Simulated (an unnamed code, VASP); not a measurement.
# One calculation of C, two programs

```xyz
2
Lattice="-0.7202 2.7295 4.0112 0.7202 -2.7295 4.0112 0.7202 2.7295 -4.0112" Properties=species:S:1:pos:R:3 pbc="T T T"
C     0.0000    3.4830    0.0000
C     0.0000    1.9759    0.0000
```

Alike in both runs: functional PBE; k mesh 24 × 24 × 24; occupations gaussian, width 0.1 eV; no spin polarisation.

The unnamed code relaxed the structure, and its values are those at the end. VASP's run is a single point on that final structure, the one shown.

```csv
,VASP,unnamed code
version,VASP 6.6.1,unnamed code
potentials or method,"VASP PAW PBE potentials, release 64 (C)","scalar-relativistic, plane waves, PAW"
plane-wave cutoff (eV),600,420
valence electrons in the cell,8,8
```

|  | VASP | unnamed code | unnamed code less VASP |
| --- | --- | --- | --- |
| gap on the k mesh at the Fermi level (eV) | none | none | - |
| pressure (GPa) | 0.1 | 0.0 | -0.08 |
| rms of the force components (eV/Å) | 0.034 | 0.000 | -0.0339 |

A gap of «none» marks a metal or a gap that the smearing closes.

Cost of the runs:

|  | unnamed code | VASP |
| --- | --- | --- |
| wall time | 197 s | not given |
| run on | 2 threads | 1 core |
| processor | AMD EPYC 7R43 (Zen 3) | virtual AMD Turin |
| launch command | `dft run input.yaml --threads 2 --pin off --max-ram 5120MiB --backend cpu --events-out ev --progress --plain --runs-dir out` | `mpirun -np 1 vasp_std > vasp.out` |

Each time is that of a single run on a shared host, so it is rough. The unnamed code's time covers its whole relaxation, of 10 steps. The unnamed code was a development build. These times show the scale of the cost.
